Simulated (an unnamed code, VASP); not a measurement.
**AlRu: VASP beside the unnamed code**

The input POSCAR:

```
AlRu
1.0
    2.9916000000      0.0000000000      0.0000000000
    0.0000000000      2.9916000000      0.0000000000
    0.0000000000      0.0000000000      3.0813480000
Al Ru
1 1
Direct
    0.0000000000      0.0000000000      0.0000000000
    0.5000000000      0.5000000000      0.5000000000
```

File INCAR.step1:

```
PREC = Accurate ; ENCUT = 520
ISMEAR = 0 ; SIGMA = 0.15
LREAL = False ; LASPH = True
NELM = 100 ; NBANDS = 16
GGA = PE ; ALGO = Normal
EDIFF = 1E-4 ; LWAVE = True
LCHARG = False
```

Contents of INCAR.step2:

```
PREC = Accurate ; ENCUT = 520
EDIFF = 1E-6 ; ISMEAR = 0
SIGMA = 0.15 ; LREAL = False
LASPH = True ; NELM = 100
ALGO = Normal ; ISIF = 2
LWAVE = False ; LCHARG = False
METAGGA = R2SCAN ; LMIXTAU = True
NBANDS = 16 ; ISTART = 1
```

KPOINTS

```
Automatic mesh
0
Gamma
  16 16 16
```

Input for the unnamed code:

```yaml
crystal:
  lattice:
    - [2.9916, 0.0, 0.0]
    - [0.0, 2.9916, 0.0]
    - [0.0, 0.0, 3.081348]
  atoms:
    - { symbol: Al, position: [0.0, 0.0, 0.0] }
    - { symbol: Ru, position: [0.5, 0.5, 0.5] }
basis:
  ecutwfc: 500
kpoints:
  mp_grid: { grid: [16, 16, 16] }
hamiltonian:
  xc: r2scan
scf:
  occupations: { method: gaussian, width: 0.15 }
output:
  forces: true
  stress: true
  eigenvalues: true
```

Change from the starting cell: strain +0.000 along x and y, +0.030 along z, atoms carried along.

Alike in both runs: task single point; functional r2SCAN; k mesh 16 × 16 × 16; occupations gaussian, width 0.15 eV; no spin polarisation.

|  | VASP | unnamed code |
| --- | --- | --- |
| version | VASP 6.6.1 | unnamed code |
| potentials or method | VASP PAW PBE potentials, release 64 (Al, Ru_pv) | scalar-relativistic, plane waves, PAW |
| plane-wave cutoff (eV) | 520 | 500 |
| valence electrons in the cell | 17 | 19 |

```csv
,VASP,unnamed code,unnamed code less VASP
gap on the k mesh at the Fermi level (eV),none,none,-
pressure (GPa),-7.7,-7.7,-0.08
"traceless stress, the component that is largest in VASP (GPa)",-3.25,-3.24,+0.013
```

VASP's potentials were made for PBE, not for r2SCAN. A gap of «none» marks a metal or a gap that the smearing closes. With one functional, cell and mesh, what is left measures potentials, basis and numerics. VASP's potentials hold 17 valence electrons a cell and the unnamed code's 19, so a difference there can come from the potentials and not from the codes.

Time and hardware:

- unnamed code: 26 s of wall time on 1 thread (processor not recorded), started by `dft run input.yaml --threads 1 --pin off --max-ram 1228MiB --backend cpu --events-out ev --progress --plain --runs-dir out`.

Each time is that of a single run on a host shared with other jobs, which can slow it. A time includes anything else that the run computed. The unnamed code was a development build.
